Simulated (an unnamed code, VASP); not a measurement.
## SnS2: VASP beside the unnamed code

```
CELL_PARAMETERS angstrom
3.65096 0.00000 0.00000
-1.82548 3.16182 0.00000
0.00000 0.00000 6.07086
ATOMIC_POSITIONS crystal
Sn 0.00000 0.00000 0.00000
S 0.33333 0.66667 0.24279
S 0.66667 0.33333 0.75721
```

Alike in both runs: task single point; functional PBEsol; k mesh 6 × 6 × 4; occupations gaussian, width 0.02 eV; no spin polarisation.

|  | VASP | unnamed code |
| --- | --- | --- |
| version | VASP 6.6.1 | unnamed code |
| potentials or method | VASP PAW PBE potentials, release 64 (Sn_d, S) | scalar-relativistic, plane waves, PAW |
| plane-wave cutoff (eV) | 500 | 420 |
| valence electrons in the cell | 26 | 26 |

```tsv
	VASP	unnamed code	unnamed code less VASP
gap on the k mesh at the Fermi level (eV)	1.49	1.49	-0.002
least direct gap on the mesh (eV)	1.81	1.81	-0.003
pressure (GPa)	0.0	0.0	+0.07
traceless stress, the component that is largest in VASP (GPa)	-0.06	-0.08	-0.017
```

VASP's potentials were made for PBE, not for PBEsol, and the unnamed code warns of the same on its side.

Run times:

- unnamed code: 2.1 s of wall time on 4 threads of an Intel Xeon at 2.6 GHz (Ice Lake), started by `dft run input.yaml --threads 4 --pin off --max-ram 6144MiB --backend cpu --events-out ev --progress --plain --runs-dir out`.

Each run was timed once on a shared host, so it is rough. A time includes anything else that the run computed. The unnamed code was a development build. These times show the scale of the cost.
